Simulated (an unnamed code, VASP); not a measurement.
## SbAs: VASP beside the unnamed code

```
CELL_PARAMETERS angstrom
1.98555 1.14636 3.56351
-1.98555 1.14636 3.56351
0.00000 -2.29271 3.56351
ATOMIC_POSITIONS crystal
Sb 0.50000 0.50000 0.50000
As 0.00000 0.00000 0.00000
```

Change from the starting cell: volume scaled by 0.96, crystal datasets.

Alike in both runs: task electric field gradients; functional PBEsol; k mesh 11 × 11 × 11; occupations fermi-dirac, width 0.05 eV; no spin polarisation.

|  | VASP | unnamed code |
| --- | --- | --- |
| version | VASP 6.6.1 | unnamed code |
| potentials or method | VASP PAW PBE potentials, release 64 (Sb, As), cutoff 520 eV | all-electron PAW with datasets made for the crystal, scalar-relativistic |

VASP gave:

| Quantity | Value |
| --- | --- |
| pressure (GPa) | -1.4 |
| traceless stress, the component that is largest in VASP (GPa) | -2.51 |
| size of Vzz on the site where it differs most (V/Å²) | 38.6 |

**Question.** Which values does the unnamed code return?

**Answer.** Pressure (GPa): -1.5; traceless stress, the component that is largest in VASP (GPa): -2.54; size of Vzz on the site where it differs most (V/Å²): 40.4.

VASP's potentials were made for PBE, not for PBEsol. The unnamed code ran all-electron here, and VASP with PAW potentials.

Spin-orbit coupling is off throughout.

Cost of the runs:

- unnamed code: 6.9 s of wall time on 1 thread of an Arm Neoverse V2, started by `dft run input.yaml --threads 1 --pin off --max-ram 3072MiB --backend cpu --events-out ev --progress --plain --runs-dir out`.

Each time is that of a single run on a shared host, so it is rough. A run may also have computed things that aren't shown. The unnamed code was a development build. These times show the scale of the cost.
